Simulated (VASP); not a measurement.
CdTe, 2 atoms in the cell. Symmetry: Imm2, No. 44, orthorhombic system. The conventional cell has a = 4.554 Å, b = 4.623 Å, c = 6.489 Å, α = 90.00°, β = 90.00°, γ = 90.00°. Cd (site symmetry mm2) has 4 Te at 2.80 to 2.82 Å within 3.7 Å. Te (site symmetry mm2) has 4 Cd at 2.80 to 2.82 Å within 3.7 Å.  This cell differs from its parent crystal: strain +0.0150 x Voigt [0, 0, 0, 1, 0, 0].

- Program: VASP 6.6.1
- Task: single point
- Functional: PBEsol
- Potentials or basis: VASP PAW PBE potentials, release 64 (Cd, Te)
- Cutoff: 500 eV
- k mesh: 8 × 8 × 8
- Occupations: gaussian, width 0.05 eV
- Spin: no spin polarisation
- Dipole correction: no
- Further INCAR settings: ALGO = Normal; EDIFF = 1e-06; NBANDS = 16

Potentials or basis: VASP PAW PBE potentials, release 64 (Cd, Te).

Launch:

```sh
$ cat potpaw_PBE.64/Cd/POTCAR potpaw_PBE.64/Te/POTCAR > POTCAR
$ mpirun -np 1 vasp_std > vasp.out
```

Hardware: 1 thread of AMD EPYC 9R45 (Zen 5), with other jobs on the host.

Problem. How long does it take, and how much memory?

Solution. Run time: 110 s on 1 thread of AMD EPYC 9R45 (Zen 5), with other jobs on the host, peak memory 0.23 GiB. Counts: scf iterations 13, k points 95.
